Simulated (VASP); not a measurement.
Write the native input for VASP 6.6.1 that does the following.

* Task: relaxation of cell and atoms
* Functional: PBE
* Potentials or basis: VASP PAW PBE potentials, release 64 (Ir)
* Cutoff: 600 eV
* k mesh: 22 × 22 × 20
* Occupations: gaussian, width 0.1 eV
* Spin: no spin polarisation
* Dipole correction: no
* Further INCAR settings: ALGO = Fast; EDIFF = 1e-06; IBRION = 2; EDIFFG = -0.01; NSW = 100; ISIF = 3

The structure of Ir lies in POSCAR:

```
Ir
1.0
    2.5464522703      0.0000000000      0.0000000000
    0.0000000000      2.5464522703      0.0000000000
    0.0000000000      0.0000000000      2.6251627661
Ir
1
Direct
    0.5000000000      0.5000000000      0.0000000000
```

The cell was generated, and may not be a known phase.

These files were run (other wordings do the same):

INCAR

```
ALGO = Fast
EDIFF = 1E-6
EDIFFG = -0.01
ENCUT = 600
GGA = PE
IBRION = 2
ISIF = 3
ISMEAR = 0
LASPH = True
LCHARG = False
LREAL = False
LWAVE = False
NELM = 60
NSW = 100
PREC = Accurate
SIGMA = 0.1
```

KPOINTS

```
k-points
0
Gamma
  22 22 20
```

Potentials or basis: VASP PAW PBE potentials, release 64 (Ir).

Launch:

```bash
$ cat potpaw_PBE.64/Ir/POTCAR > POTCAR
$ mpirun -np 1 vasp_std > vasp.out
```

It gave:

| Item | Value |
| --- | --- |
| Relaxed volume | 17.00 Å³/atom |
| Relaxed cell | a = 2.571 Å, b = 2.571 Å, c = 2.573 Å, α = 90.00°, β = 90.00°, γ = 90.00° |
| Space group after relaxing (to 0.1 Å) | Pm-3m (No. 221) |
| Energy gained by relaxing | 10.8 meV/atom |
| Ionic steps | 6 |
| Pressure after relaxing | 0.0 GPa |
| Band gap on the k mesh | zero (an odd number of electrons rules out a gap without spin polarisation) |

Caveat: spin-orbit coupling is left out, which moves the levels of the heavy elements.

Run time: 2.3 min on 1 thread of Intel(R) Xeon(R) 6975P-C (Granite Rapids), on a shared host, peak memory 0.3 GiB.
